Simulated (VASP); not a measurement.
# HoMoN2 (P4/nmm) in VASP: single point with PBE

Aim: the single point of HoMoN2 with PBE.

Program: VASP 6.6.1. These are calculated values, not measurements. Logs are shortened: lines on timing, memory, paths and dates and some standing lists are left out, and cuts for length are marked.

### 1 The cell of the first run

The structure is tetragonal, space group P4/nmm (No. 129). The conventional cell has a = 3.652 Å, b = 3.652 Å, c = 7.624 Å, α = 90.00°, β = 90.00°, γ = 90.00°. Within 3.0 Å of Ho (site symmetry 4mm) lie 9 N at 2.26 to 2.96 Å. Mo (site symmetry -4m2) has 4 N at 2.20 Å and 4 Mo at 2.58 Å within 2.9 Å. Within 1.9 Å of N (site symmetry 4mm) lie 1 N at 1.46 Å. N (site symmetry 4mm) has 1 N at 1.46 Å within 1.9 Å.

The cell was generated, and may not be a known phase.

### 2 Single point, PBE, collinear spin

Input file INCAR:

```
PREC     = Accurate       # precision mode
ENCUT    = 600            # plane-wave cutoff, eV
EDIFF    = 1E-6           # SCF threshold, eV
ISMEAR   = 0              # smearing method
SIGMA    = 0.15           # smearing width, eV
LREAL    = F              # projectors in reciprocal space
LASPH    = T              # aspherical terms in the spheres
NELM     = 200            # most SCF steps
ALGO     = Normal         # electronic algorithm
ISIF     = 2              # what is computed and relaxed
LWAVE    = F              # write WAVECAR
LCHARG   = F              # write CHGCAR
ISPIN    = 2              # spin polarisation
MAGMOM   = 0 0 1 1 0 0 0 0 # initial moments
LORBIT   = 11             # projections on sites
LMAXMIX  = 6              # l up to which the mixer works
GGA      = PE             # functional
NBANDS   = 47             # bands
GGA_COMPAT= F
```

Input file KPOINTS:

```
regular mesh
0
Gamma
  3 3 2
```

Input file POSCAR:

```
HoMoN2
1.0
    3.6515461491      0.0000000000      0.0000000000
    0.0000000000      3.6515461491      0.0000000000
    0.0000000000      0.0000000000      7.6244054196
Ho Mo N
2 2 4
Direct
    0.5000000000      0.0000000000      0.6491602203
    0.0000000000      0.5000000000      0.3508397797
    0.5000000000      0.5000000000      0.0000000000
    0.0000000000      0.0000000000      0.0000000000
    0.0000000000      0.5000000000      0.8383329134
    0.5000000000      0.0000000000      0.3533023259
    0.5000000000      0.0000000000      0.1616670866
    0.0000000000      0.5000000000      0.6466976741
```

Potentials or basis: VASP PAW PBE potentials, release 64 (Ho_3, Mo_sv, N), 4f in core.

The run is started by

```sh
$ cat potpaw_PBE.64/Ho_3/POTCAR potpaw_PBE.64/Mo_sv/POTCAR potpaw_PBE.64/N/POTCAR > POTCAR
$ mpirun -np 1 vasp_std > vasp.out
```

OUTCAR:

```text
PREC = Accurate
   ENCUT = 600
   EDIFF = 1E-6
   ISMEAR = 0
   LREAL = F
   LASPH = T
   NELM = 200
   ISIF = 2
   ISPIN = 2
   LORBIT = 11
   GGA = PE

 ion  position               nearest neighbor table
   1  0.500  0.000  0.649-   6 2.26   8 2.58   8 2.58   8 2.58   8 2.58   3 3.24   4 3.24   4 3.24
                             3 3.24   2 3.44   2 3.44   2 3.44   2 3.44
   2  0.000  0.500  0.351-   8 2.26   6 2.58   6 2.58   6 2.58   6 2.58   3 3.24   3 3.24   4 3.24
                             4 3.24   1 3.44   1 3.44   1 3.44   1 3.44
   3  0.500  0.500  0.000-   5 2.20   7 2.20   7 2.20   5 2.20   4 2.58   4 2.58   4 2.58   4 2.58
                             2 3.24   1 3.24   2 3.24   1 3.24
   4  0.000  0.000  0.000-   5 2.20   7 2.20   5 2.20   7 2.20   3 2.58   3 2.58   3 2.58   3 2.58
                             1 3.24   2 3.24   2 3.24   1 3.24
   5  0.000  0.500  0.838-   8 1.46   4 2.20   3 2.20   4 2.20   3 2.20
   6  0.500  0.000  0.353-   7 1.46   1 2.26   2 2.58   2 2.58   2 2.58   2 2.58
   7  0.500  0.000  0.162-   6 1.46   4 2.20   3 2.20   3 2.20   4 2.20
   8  0.000  0.500  0.647-   5 1.46   2 2.26   1 2.58   1 2.58   1 2.58   1 2.58

  LATTYP: Found a simple tetragonal cell.
 ALAT       =     3.6515461491
 C/A-ratio  =     2.0879937178

  Lattice vectors:

 A1 = (   3.6515461491,   0.0000000000,   0.0000000000)
 A2 = (   0.0000000000,   3.6515461491,   0.0000000000)
 A3 = (   0.0000000000,   0.0000000000,   7.6244054196)

Analysis of symmetry for initial positions (statically):
=====================================================================
 Subroutine PRICEL returns:
 Original cell was already a primitive cell.

 Routine SETGRP: Setting up the symmetry group for a
 simple tetragonal supercell.

 Subroutine GETGRP returns: Found 16 space group operations
 (whereof  8 operations were pure point group operations)
 out of a pool of 16 trial point group operations.

The static configuration has the point symmetry D_2d.
 The point group associated with its full space group is D_4h.

Analysis of symmetry for dynamics (positions and initial velocities):
=====================================================================
 Subroutine PRICEL returns:
 Original cell was already a primitive cell.

 Routine SETGRP: Setting up the symmetry group for a
 simple tetragonal supercell.

 Subroutine GETGRP returns: Found 16 space group operations
 (whereof  8 operations were pure point group operations)
 out of a pool of 16 trial point group operations.

The dynamic configuration has the point symmetry D_2d.
 The point group associated with its full space group is D_4h.

Analysis of structural, dynamic, and magnetic symmetry:
=====================================================================
 Subroutine PRICEL returns:
 Original cell was already a primitive cell.

 Routine SETGRP: Setting up the symmetry group for a
 simple tetragonal supercell.

 Subroutine GETGRP returns: Found 16 space group operations
 (whereof  8 operations were pure point group operations)
 out of a pool of 16 trial point group operations.

The overall configuration has the point symmetry D_2d.
 The point group associated with its full space group is D_4h.

 Subroutine INISYM returns: Found 16 space group operations
 (whereof  8 operations are pure point group operations),
 and found     1 'primitive' translations

----------------------------------------------------------------------------------------

                                     Primitive cell

  volume of cell :     101.6622

  direct lattice vectors                    reciprocal lattice vectors
     3.651546149  0.000000000  0.000000000     0.273856596  0.000000000  0.000000000
     0.000000000  3.651546149  0.000000000     0.000000000  0.273856596  0.000000000
     0.000000000  0.000000000  7.624405420     0.000000000  0.000000000  0.131157768

  length of vectors
     3.651546149  3.651546149  7.624405420     0.273856596  0.273856596  0.131157768

  position of ions in fractional coordinates (direct lattice)
     0.500000000  0.000000000  0.649160220
     0.000000000  0.500000000  0.350839780
     0.500000000  0.500000000  0.000000000
     0.000000000  0.000000000  0.000000000
     0.000000000  0.500000000  0.838332913
     0.500000000  0.000000000  0.353302326
     0.500000000  0.000000000  0.161667087
     0.000000000  0.500000000  0.646697674
[... 53 lines left out ...]
   NGXF,Y,Z  is equivalent  to a cutoff of  27.32, 27.32, 27.91 a.u.
 SYSTEM =  unknown system
   PREC   = accura    normal or accurate (medium, high low for compatibility)
   ISTART =      0    job   : 0-new  1-cont  2-samecut
   ICHARG =      2    charge: 1-file 2-atom 10-const
   ISPIN  =      2    spin polarized calculation?
   LNONCOLLINEAR =      F non collinear calculations
   LSORBIT =      F    spin-orbit coupling
   LASPH  =      T    aspherical Exc in radial PAW
   ENCUT  =  600.0 eV  44.10 Ry    6.64 a.u.   7.29  7.29 15.23*2*pi/ulx,y,z
   NELM   =    200;   NELMIN=  2; NELMDL= -5     # of ELM steps
   EDIFF  = 0.1E-05   stopping-criterion for ELM
   LREAL  =      F    real-space projection
   EDIFFG = 0.1E-04   stopping-criterion for IOM
   NSW    =      0    number of steps for IOM
   IBRION =     -1    ionic relax: 0-MD 1-quasi-New 2-CG
   NFREE  =      0    steps in history (QN), initial steepest desc. (CG)
   ISIF   =      2    stress and relaxation
   ISYM   =      2    0-nonsym 1-usesym 2-fastsym
   POTIM  = 0.5000    time-step for ionic-motion
   TEBEG  =    0.0;   TEEND  =   0.0 temperature during run
   PSTRESS=    0.0 pullay stress
   NELECT =      66.0000    total number of electrons
   NUPDOWN=      -1.0000    fix difference up-down
   EMIN   =  10.00;   EMAX   =-10.00  energy-range for DOS
   EFERMI =   0.00;   METHOD = LEGACY
   ISMEAR =     0;   SIGMA  =   0.15  broadening in eV -4-tet -1-fermi 0-gaus
   EFERMI_NEDOS =   21; number of points for ismear=-14 and -15
   IALGO  =     38    algorithm
   IMIX   =      4    mixing-type and parameters
     AMIX     =   0.40;   BMIX     =  1.00
     AMIX_MAG =   1.60;   BMIX_MAG =  1.00
  volume/ion in A,a.u.               =      12.71        85.76
  Fermi-wavevector in a.u.,A,eV,Ry     =   1.417543  2.678768 27.339935  2.009429
  Thomas-Fermi vector in A             =   2.538762
   LORBIT       =     11    0 simple, 1 ext, 2 COOP (PROOUT), +10 PAW based schemes
   GGA     = PE    functional components
   LHFCALC =     F    Hartree Fock is set to
   AEXX    =    0.0000 exact exchange contribution
   IVDW    =     0    specifies the selected vdW correction
   LEPSILON=     F    determine dielectric tensor
   LRPA    =     F    only Hartree local field effects (RPA)
 spin polarized calculation
 Gauss-broadening in eV      SIGMA  =   0.15
  energy-cutoff  :      600.00
  volume of cell :      101.66
 maximum number of plane-waves:      3415
 NGX is ok and might be reduce to    30
   NGX = 15   NGY = 15   NGZ = 31

 number of electron      65.9999994 magnetization       0.0018577

 Free energy of the ion-electron system (eV)
  ---------------------------------------------------
  ext. energy  EPLUGINS =         0.00000000
  ---------------------------------------------------
  free energy    TOTEN  =       -66.69026198 eV

  energy without entropy =      -66.64431646  energy(sigma->0) =      -66.66728922

 E-fermi :   8.7932     XC(G=0): -12.2504

 val. band max:        8.7442179319   @ k =   0.3333   0.0000   0.0000
 cond. band min:       8.9362988294   @ k =   0.0000   0.0000   0.0000
 fundamental gap:      0.1920808975
 Fermi energy:         8.7931514387

 spin component 1

 k-point     1 :       0.0000    0.0000    0.0000
  band No.  band energies     occupation
      1     -52.8347      1.00000
      2     -52.4019      1.00000
      3     -27.5570      1.00000
      4     -27.5570      1.00000
      5     -26.9257      1.00000
      6     -26.4708      1.00000
[... 277 lines left out ...]
     44      13.4212      0.00000
     45      13.4830      0.00000
 Fermi energy:         8.7931514387

 spin component 2

 k-point     1 :       0.0000    0.0000    0.0000
  band No.  band energies     occupation
      1     -52.8343      1.00000
      2     -52.4015      1.00000
      3     -27.5565      1.00000
      4     -27.5565      1.00000
      5     -26.9254      1.00000
      6     -26.4705      1.00000
[... 277 lines left out ...]
     44      13.4213      0.00000
     45      13.4831      0.00000
 [bands above 45 left out]

------------------------ aborting loop because EDIFF is reached ----------------------------------------

  FORCE on cell =-STRESS in cart. coord.  units (eV):
  Direction    XX          YY          ZZ          XY          YZ          ZX
  --------------------------------------------------------------------------------------
  -------------------------------------------------------------------------------------
  Total        0.3547590      0.3547590      0.4225281      0.0000000      0.0000000      0.0000000
  in kB        5.5909347      5.5909347      6.6589631      0.0000000      0.0000000      0.0000000
  external PRESSURE =       5.9469441 kB  Pullay stress =       0.0000000 kB

 VOLUME and BASIS-vectors are now :
 -----------------------------------------------------------------------------
  energy-cutoff  :      600.00
  volume of cell :      101.66
      direct lattice vectors                 reciprocal lattice vectors
     3.651546149  0.000000000  0.000000000     0.273856596  0.000000000  0.000000000
     0.000000000  3.651546149  0.000000000     0.000000000  0.273856596  0.000000000
     0.000000000  0.000000000  7.624405420     0.000000000  0.000000000  0.131157768

 POSITION                                       TOTAL-FORCE (eV/Angst)
 -----------------------------------------------------------------------------------
      1.82577      0.00000      4.94946        -0.000000      0.000000      0.047210
      0.00000      1.82577      2.67494         0.000000      0.000000     -0.047210
      1.82577      1.82577      0.00000        -0.000000     -0.000000      0.000000
      0.00000      0.00000      0.00000         0.000000      0.000000      0.000000
      0.00000      1.82577      6.39179         0.000000      0.000000     -0.009330
      1.82577      0.00000      2.69372        -0.000000      0.000000     -0.021768
      1.82577      0.00000      1.23262        -0.000000      0.000000      0.009330
      0.00000      1.82577      4.93069         0.000000      0.000000      0.021768
 -----------------------------------------------------------------------------------
    total drift:                                0.000000      0.000000      0.000000

  FREE ENERGIE OF THE ION-ELECTRON SYSTEM (eV)
  ---------------------------------------------------
  free  energy   TOTEN  =       -66.6902619802 eV

  energy  without entropy=      -66.6443164604  energy(sigma->0) =      -66.66728922

 total charge

# of ion       s       p       d       tot
------------------------------------------
    1        0.326   6.710   1.312   8.347
    2        0.326   6.710   1.312   8.347
    3        2.300   6.205   4.211  12.715
    4        2.300   6.205   4.211  12.715
    5        1.231   2.414   0.000   3.645
    6        1.241   2.436   0.000   3.676
    7        1.231   2.414   0.000   3.645
    8        1.241   2.436   0.000   3.676
--------------------------------------------------
tot         10.195  35.529  11.044  56.768

 magnetization (x)

# of ion       s       p       d       tot
------------------------------------------
    1       -0.000   0.000   0.000   0.000
    2       -0.000   0.000   0.000   0.000
    3        0.000   0.000   0.000   0.001
    4        0.000   0.000   0.000   0.001
    5       -0.000  -0.000   0.000  -0.000
    6       -0.000  -0.000   0.000  -0.000
    7       -0.000  -0.000   0.000  -0.000
    8       -0.000  -0.000   0.000  -0.000
--------------------------------------------------
tot         -0.000  -0.000   0.001   0.001
```

Wall time 2.4 min (1 thread of AMD EPYC 7R43 (Zen 3), shared host); peak memory 0.25 GiB.

What came out:

```yaml
Free_energy: -66.6903 eV
Pressure: 0.6 GPa
Largest_force: 0.047 eV/Å
Band_gap_on_the_k_mesh: zero (filled and empty bands overlap)
Net_moment: 0.00 μB per cell
Valence_electrons_inside_the_program's_atomic_spheres: Ho 8.35; Mo 12.71; N 3.65, 3.68 (each value once)
```

Forces on the atoms (eV/Å):
```
Ho   0.000  0.000  0.047
Ho   0.000  0.000 -0.047
Mo   0.000  0.000  0.000
Mo   0.000  0.000  0.000
N    0.000  0.000 -0.009
N    0.000  0.000 -0.022
N    0.000  0.000  0.009
N    0.000  0.000  0.022
```

Caveat: the k points lie up to 0.57 Å⁻¹ apart, too coarse for converged energies and pressures of a metal; the magnetic or orbital state may not be the lowest; the moments typed at the start vanished in this run; spin-orbit coupling is left out, which moves the levels of the heavy elements; the 4f electrons are frozen in the core, so they carry no moment and show no levels. With open d or f shells a metallic result of PBE can be an artefact of self-interaction; +U or a hybrid may open a gap.

The gap in the log of VASP goes by the Fermi energy; the results here count the filled bands.